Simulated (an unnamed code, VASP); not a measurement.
## InP in VASP and in the unnamed code

INCAR

```
ALGO = Normal
DIPOL = 0.5 0.5 0.364
EDIFF = 1E-6
ENCUT = 400
GGA = PE
GGA_COMPAT = F
IDIPOL = 3
ISIF = 2
ISMEAR = 0
IVDW = 12
LASPH = T
LCHARG = T
LDIPOL = T
LELF = T
LREAL = F
LVACPOTAV = T
LVHAR = T
LWAVE = F
NBANDS = 26
NELM = 120
NELMDL = -8
PREC = Accurate
SIGMA = 0.05
```

Contents of KPOINTS:

```
k-points
0
Gamma
  9 9 1
```

File POSCAR:

```
InP
1.0
    4.2027845881      0.0000000000      0.0000000000
   -2.1013922941      3.6397182199      0.0000000000
    0.0000000000      0.0000000000     18.5084778349
In P
2 2
Direct
    0.3333333333      0.6666666667      0.2703754983
    0.0000000000      1.0000000000      0.4845605303
    0.6666666667      0.3333333333      0.2431318253
    0.3333333333      0.6666666667      0.4573168573
```

Input for the unnamed code:

```yaml
crystal:
  lattice:
    - [4.2027845881, 0.0, 0.0]
    - [-2.1013922941, 3.6397182199, 0.0]
    - [0.0, 0.0, 18.5084778349]
  atoms:
    - { symbol: In, position: [0.3333333333, 0.6666666667, 0.2703754983] }
    - { symbol: P, position: [0.6666666667, 0.3333333333, 0.2431318253] }
    - { symbol: In, position: [0.0, 1.0, 0.4845605303] }
    - { symbol: P, position: [0.3333333333, 0.6666666667, 0.4573168573] }
basis:
  ecutwfc: 420
kpoints:
  mp_grid: { grid: [9, 9, 1] }
hamiltonian:
  xc: pbe
  pseudopotentials: { kind: paw, paw: { folder: soft_1 } }
  dispersion: d3bj
scf:
  occupations: { method: gaussian, width: 0.05 }
output:
  forces: true
  eigenvalues: true
efield:
  axis: 3
  dipole_correction: true
  ramp_width: 0.04
```

Alike in both runs: task single point; functional PBE; dispersion D3(BJ); k mesh 9 × 9 × 1; occupations gaussian, width 0.05 eV; no spin polarisation.

|  | VASP | unnamed code |
| --- | --- | --- |
| version | VASP 6.6.1 | unnamed code |
| potentials or method | VASP PAW PBE potentials, release 64 (In_d, P), cutoff 400 eV | scalar-relativistic, plane waves, PAW |
| valence electrons in the cell | 36 | 36 |

|  | VASP | unnamed code | unnamed code less VASP |
| --- | --- | --- | --- |
| gap on the k mesh at the Fermi level (eV) | 0.09 | 0.08 | -0.009 |
| least direct gap on the mesh (eV) | 0.21 | 0.22 | +0.004 |
| rms of the force components (eV/Å) | 0.115 | 0.116 | +0.0015 |

How long it took:

|  | VASP | unnamed code |
| --- | --- | --- |
| wall time | not given | 4.9 s |
| run on | 1 core | 1 thread |
| processor | Intel Xeon Platinum 8488C (Sapphire Rapids) | Intel Xeon 6975P-C (Granite Rapids) |
| launch command | `mpirun -np 1 vasp_std > vasp.out` | `dft run input.yaml --threads 1 --pin off --max-ram 3072MiB --backend cpu --events-out ev --progress --plain --runs-dir out` |

Each run was timed once on a host shared with other jobs, which can slow it. A time includes anything else that the run computed. The unnamed code was a development build.
